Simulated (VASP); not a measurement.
# GaSb in VASP: notebook, part 2 of 2

VASP 6.6.1. Earlier steps stand in the parts before.

## 3. Single point, PBE+D3(BJ)

INCAR reads:

```
SYSTEM = GaSb
ALGO = Normal ; DIPOL = 0.5 0.5 0.382
EDIFF = 1E-6 ; ENCUT = 400
GGA = PE ; GGA_COMPAT = .FALSE.
IDIPOL = 3 ; ISIF = 2
ISMEAR = 0 ; IVDW = 12
LASPH = .TRUE. ; LCHARG = .FALSE.
LDIPOL = .TRUE. ; LREAL = .FALSE.
LWAVE = .FALSE. ; NBANDS = 26
NELM = 120 ; NELMDL = -8
PREC = Accurate ; SIGMA = 0.05
```

KPOINTS reads:

```
k-points
0
G
  6 6 1
  0 0 0
```

POSCAR reads:

```
GaSb
1.0
    4.3491655765      0.0000000000      0.0000000000
   -2.1745827882      3.7664878745      0.0000000000
    0.0000000000      0.0000000000     18.9102903910
Ga Sb
2 2
Direct
    0.3333333333      0.6666666667      0.2752546411
    0.5000000000      1.0000000000      0.5251262771
    0.6666666667      0.3333333333      0.2379656741
    0.8333333333      0.6666666667      0.4878373100
```

Potentials or basis: VASP PAW PBE potentials, release 64 (Ga_d, Sb).

Run with:

```
$ cat potpaw_PBE.64/Ga_d/POTCAR potpaw_PBE.64/Sb/POTCAR > POTCAR
$ mpirun -np 1 vasp_std > vasp.out
```

OUTCAR:

```text
SYSTEM = GaSb
   EDIFF = 1E-6
   ENCUT = 400
   GGA = PE
   ISIF = 2
   ISMEAR = 0
   IVDW = 12
   LASPH = .TRUE.
   LREAL = .FALSE.
   NELM = 120
   NELMDL = -8
   PREC = Accurate
 IVDW          = 12

 ion  position               nearest neighbor table
   1  0.333  0.667  0.275-   3 2.61   3 2.61   3 2.61
   2  0.500  0.000  0.525-   4 2.61   4 2.61   4 2.61
   3  0.667  0.333  0.238-   1 2.61   1 2.61   1 2.61
   4  0.833  0.667  0.488-   2 2.61   2 2.61   2 2.61

  LATTYP: Found a hexagonal cell.
 ALAT       =     4.3491655765
 C/A-ratio  =     4.3480272384

  Lattice vectors:

 A1 = (   4.3491655765,   0.0000000000,   0.0000000000)
 A2 = (  -2.1745827882,   3.7664878745,   0.0000000000)
 A3 = (   0.0000000000,   0.0000000000,  18.9102903910)

Analysis of symmetry for initial positions (statically):
=====================================================================
 Subroutine PRICEL returns:
 Original cell was already a primitive cell.

 Routine SETGRP: Setting up the symmetry group for a
 hexagonal supercell.

 Subroutine GETGRP returns: Found  2 space group operations
 (whereof  2 operations were pure point group operations)
 out of a pool of 24 trial point group operations.

The static configuration has the point symmetry C_1h.

Analysis of symmetry for dynamics (positions and initial velocities):
=====================================================================
 Subroutine PRICEL returns:
 Original cell was already a primitive cell.

 Routine SETGRP: Setting up the symmetry group for a
 hexagonal supercell.

 Subroutine GETGRP returns: Found  2 space group operations
 (whereof  2 operations were pure point group operations)
 out of a pool of 24 trial point group operations.

The dynamic configuration has the point symmetry C_1h.

 Subroutine INISYM returns: Found  2 space group operations
 (whereof  2 operations are pure point group operations),
 and found     1 'primitive' translations

----------------------------------------------------------------------------------------

                                     Primitive cell

  volume of cell :     309.7710

  direct lattice vectors                    reciprocal lattice vectors
     4.349165576  0.000000000  0.000000000     0.229929163  0.132749664  0.000000000
    -2.174582788  3.766487875  0.000000000     0.000000000  0.265499328  0.000000000
     0.000000000  0.000000000 18.910290391     0.000000000  0.000000000  0.052881261

  length of vectors
     4.349165576  4.349165576 18.910290391     0.265499328  0.265499328  0.052881261

  position of ions in fractional coordinates (direct lattice)
     0.333333333  0.666666667  0.275254641
     0.500000000  0.000000000  0.525126277
     0.666666667  0.333333333  0.237965674
     0.833333333  0.666666667  0.487837310

  ion indices of the primitive-cell ions
   primitive index   ion index
                 1           1
                 2           2
                 3           3
                 4           4

----------------------------------------------------------------------------------------

 KPOINTS: k-points

Automatic generation of k-mesh.
[... 29 lines left out ...]
  0.000000  0.500000  0.000000      1.000000
  0.166667  0.166667  0.000000      4.000000
 -0.333333  0.166667  0.000000      2.000000
  0.333333  0.166667  0.000000      4.000000
 -0.166667  0.500000  0.000000      4.000000
  0.500000  0.333333  0.000000      4.000000
  0.333333  0.333333  0.000000      2.000000
   k-points           NKPTS =     13   k-points in BZ     NKDIM =     13   number of bands    NBANDS=     26
   number of dos      NEDOS =    301   number of ions     NIONS =      4
   total plane-waves  NPLWV =  98784
   dimension x,y,z NGX =    28 NGY =   28 NGZ =  126
   dimension x,y,z NGXF=    56 NGYF=   56 NGZF=  252
   ions per type =               2   2
   NGX,Y,Z   is equivalent  to a cutoff of  10.70, 10.70, 11.08 a.u.
   NGXF,Y,Z  is equivalent  to a cutoff of  21.41, 21.41, 22.15 a.u.
 SYSTEM =  GaSb
   PREC   = accura    normal or accurate (medium, high low for compatibility)
   ISTART =      0    job   : 0-new  1-cont  2-samecut
   ICHARG =      2    charge: 1-file 2-atom 10-const
   ISPIN  =      1    spin polarized calculation?
   LNONCOLLINEAR =      F non collinear calculations
   LSORBIT =      F    spin-orbit coupling
   LASPH  =      T    aspherical Exc in radial PAW
   ENCUT  =  400.0 eV  29.40 Ry    5.42 a.u.   7.09  7.09 30.84*2*pi/ulx,y,z
   NELM   =    120;   NELMIN=  2; NELMDL= -8     # of ELM steps
   EDIFF  = 0.1E-05   stopping-criterion for ELM
   LREAL  =      F    real-space projection
   EDIFFG = 0.1E-04   stopping-criterion for IOM
   NSW    =      0    number of steps for IOM
   IBRION =     -1    ionic relax: 0-MD 1-quasi-New 2-CG
   NFREE  =      0    steps in history (QN), initial steepest desc. (CG)
   ISIF   =      2    stress and relaxation
   ISYM   =      2    0-nonsym 1-usesym 2-fastsym
   POTIM  = 0.5000    time-step for ionic-motion
   TEBEG  =    0.0;   TEEND  =   0.0 temperature during run
   PSTRESS=    0.0 pullay stress
   NELECT =      36.0000    total number of electrons
   NUPDOWN=      -1.0000    fix difference up-down
   EMIN   =  10.00;   EMAX   =-10.00  energy-range for DOS
   EFERMI =   0.00;   METHOD = LEGACY
   ISMEAR =     0;   SIGMA  =   0.05  broadening in eV -4-tet -1-fermi 0-gaus
   EFERMI_NEDOS =   21; number of points for ismear=-14 and -15
   IALGO  =     38    algorithm
   IMIX   =      4    mixing-type and parameters
     AMIX     =   0.40;   BMIX     =  1.00
     AMIX_MAG =   1.60;   BMIX_MAG =  1.00
  volume/ion in A,a.u.               =      77.44       522.61
  Fermi-wavevector in a.u.,A,eV,Ry     =   0.798906  1.509713  8.683919  0.638250
  Thomas-Fermi vector in A             =   1.905907
   LORBIT       =      0    0 simple, 1 ext, 2 COOP (PROOUT), +10 PAW based schemes
   GGA     = PE    functional components
   LHFCALC =     F    Hartree Fock is set to
   AEXX    =    0.0000 exact exchange contribution
   IVDW    =    12    specifies the selected vdW correction
   LEPSILON=     F    determine dielectric tensor
   LRPA    =     F    only Hartree local field effects (RPA)
 non-spin polarized calculation
 Gauss-broadening in eV      SIGMA  =   0.05
  energy-cutoff  :      400.00
  volume of cell :      309.77
 maximum number of plane-waves:      5661
   NGX = 15   NGY = 15   NGZ = 61

 number of electron      36.0000029 magnetization

 dipolmoment           0.000000      0.000000     -0.084953 electrons x Angstroem

 Free energy of the ion-electron system (eV)
  ---------------------------------------------------
  ext. energy  EPLUGINS =         0.00000000
  ---------------------------------------------------
  free energy    TOTEN  =       -13.17490224 eV

  energy without entropy =      -13.17490224  energy(sigma->0) =      -13.17490224

 E-fermi :  -1.0471     XC(G=0):  -4.2669

 val. band max:       -1.2739233601   @ k =   0.3333   0.3333   0.0000
 cond. band min:      -0.8213281317   @ k =   0.0000   0.0000   0.0000
 fundamental gap:      0.4525952283
 Fermi energy:        -1.0471036846

 k-point     1 :       0.0000    0.0000    0.0000
  band No.  band energies     occupation
      1     -16.3169      2.00000
      2     -16.2624      2.00000
      3     -16.2621      2.00000
      4     -16.1994      2.00000
      5     -16.1986      2.00000
      6     -15.8808      2.00000
[... 366 lines left out ...]
     25       4.6580      0.00000
     26       4.9160      0.00000

------------------------ aborting loop because EDIFF is reached ----------------------------------------

 vacuum level on the upper side and lower side of the slab       (xc-potential included)        -0.460         0.445

 Edisp (eV)   -0.74006

 E8    (eV) :    -0.3553

  FORCE on cell =-STRESS in cart. coord.  units (eV):
  Direction    XX          YY          ZZ          XY          YZ          ZX
  --------------------------------------------------------------------------------------
  -------------------------------------------------------------------------------------
  Total      -0.23222    -0.13657    -0.55729    -0.00000     0.12067     0.00000
  in kB      -1.20107    -0.70635    -2.88239    -0.00000     0.62413     0.00000
  external pressure =       -1.60 kB  Pullay stress =        0.00 kB

 VOLUME and BASIS-vectors are now :
 -----------------------------------------------------------------------------
  energy-cutoff  :      400.00
  volume of cell :      309.77
      direct lattice vectors                 reciprocal lattice vectors
     4.349165576  0.000000000  0.000000000     0.229929163  0.132749664  0.000000000
    -2.174582788  3.766487875  0.000000000     0.000000000  0.265499328  0.000000000
     0.000000000  0.000000000 18.910290391     0.000000000  0.000000000  0.052881261

 POSITION                                       TOTAL-FORCE (eV/Angst)
 -----------------------------------------------------------------------------------
     -0.00000      2.51099      5.20515         0.000000      0.019395      0.107945
      2.17458      0.00000      9.93029        -0.000000     -0.015953      0.018934
      2.17458      1.25550      4.50000        -0.000000     -0.044403      0.000381
      2.17458      2.51099      9.22515         0.000000      0.040961     -0.127260
 -----------------------------------------------------------------------------------
    total drift:                               -0.000002      0.000132      0.002502

  FREE ENERGIE OF THE ION-ELECTRON SYSTEM (eV)
  ---------------------------------------------------
  free  energy   TOTEN  =       -13.9149614102 eV

  energy  without entropy=      -13.9149614102  energy(sigma->0) =      -13.91496141

 vacuum level on the upper side and lower side of the slab         2.891         3.821
```

OSZICAR:

```text
N       E                     dE             d eps       ncg     rms          rms(c)
DAV:   1     0.184093120047E+03    0.18409E+03   -0.13582E+04   740   0.103E+03
DAV:   2     0.361034603210E+01   -0.18048E+03   -0.17489E+03   796   0.241E+02
DAV:   3    -0.128386711644E+02   -0.16449E+02   -0.16342E+02   842   0.829E+01
[... 16 lines left out ...]
DAV:  20    -0.131748739333E+02   -0.42684E-04   -0.14353E-06   578   0.360E-03    0.113E-03
DAV:  21    -0.131748976934E+02   -0.23760E-04   -0.10677E-06   624   0.270E-03    0.596E-04
DAV:  22    -0.131749006070E+02   -0.29136E-05   -0.11699E-07   550   0.140E-03    0.304E-04
DAV:  23    -0.131749020484E+02   -0.14415E-05   -0.12430E-07   542   0.984E-04    0.110E-04
DAV:  24    -0.131749022428E+02   -0.19440E-06   -0.26725E-08   604   0.581E-04
   1 F= -.13914961E+02 E0= -.13914961E+02  d E =-.292771E-11
```

Wall time 2 min (1 thread of Intel Xeon Platinum 8259CL at 2.50GHz (Skylake/Cascade Lake), shared host); peak memory 0.32 GiB.

Results:

```
Free energy                : -13.9150 eV
Largest force              : 0.134 eV/Å
Band gap on the k mesh     : 0.45 eV, indirect (least direct gap 0.48 eV)
Dispersion energy per atom : -0.185 eV
```

Forces on the atoms (eV/Å):
```
Ga   0.000  0.019  0.108
Ga   0.000 -0.016  0.019
Sb   0.000 -0.044  0.000
Sb   0.000  0.041 -0.127
```

Caveat: spin-orbit coupling is left out, which moves the levels of the heavy elements.

## 4. Single point, PBE+D3(BJ)

INCAR reads:

```
PREC = Accurate
ENCUT = 400
EDIFF = 1E-6
ISMEAR = 0
SIGMA = 0.05
LREAL = False
LASPH = True
NELM = 120
ALGO = Normal
ISIF = 2
LWAVE = False
LCHARG = True
LDIPOL = True
IDIPOL = 3
DIPOL = 0.5 0.5 0.400
GGA = PE
IVDW = 12
LELF = True
LVHAR = True
LVACPOTAV = True
NBANDS = 26
GGA_COMPAT = False
NELMDL = -8
```

KPOINTS reads:

```
Automatic mesh
0
Gamma
  6 6 1
```

POSCAR reads:

```
GaSb
1.0
    4.3491655765      0.0000000000      0.0000000000
   -2.1745827882      3.7664878745      0.0000000000
    0.0000000000      0.0000000000     18.9102903910
Ga Sb
2 2
Direct
    0.3333333333      0.6666666667      0.2752546411
    0.5000000000      1.0000000000      0.5610855345
    0.6666666667      0.3333333333      0.2379656741
    0.8333333333      0.6666666667      0.5237965674
```

Run with:

```
$ cat potpaw_PBE.64/Ga_d/POTCAR potpaw_PBE.64/Sb/POTCAR > POTCAR
$ mpirun -np 1 vasp_std > vasp.out
```

Run time: 2 min. Hardware: 1 thread of Intel Xeon Platinum 8259CL at 2.50GHz (Skylake/Cascade Lake), shared host; peak memory 0.32 GiB.

Results (log left out):

| Quantity | Value |
| --- | --- |
| Free energy | -13.8464 eV |
| Largest force | 0.092 eV/Å |
| Band gap on the k mesh | 0.43 eV, direct |
| Dispersion energy per atom | -0.169 eV |

Forces on the atoms (eV/Å):
```
Ga   0.000  0.004  0.074
Ga   0.000 -0.003  0.007
Sb   0.000 -0.009  0.011
Sb   0.000  0.008 -0.092
```

Levels at points of the mesh, in eV from the valence-band top:
```csv
k point,band 14,band 15,band 16,band 17,band 18,band 19,band 20,band 21,band 22,band 23
"(0.00, 0.00, 0.00)",-2.48,-0.49,-0.49,0.00,0.00,0.43,0.92,2.34,3.41,3.73
"(0.50, 0.00, 0.00)",-5.74,-1.82,-1.34,-1.10,-0.56,0.74,1.32,1.82,2.32,5.02
"(0.00, 0.50, 0.00)",-5.74,-1.82,-1.34,-1.09,-0.58,0.80,1.27,1.82,2.32,5.16
```

Caveat: spin-orbit coupling is left out, which moves the levels of the heavy elements.
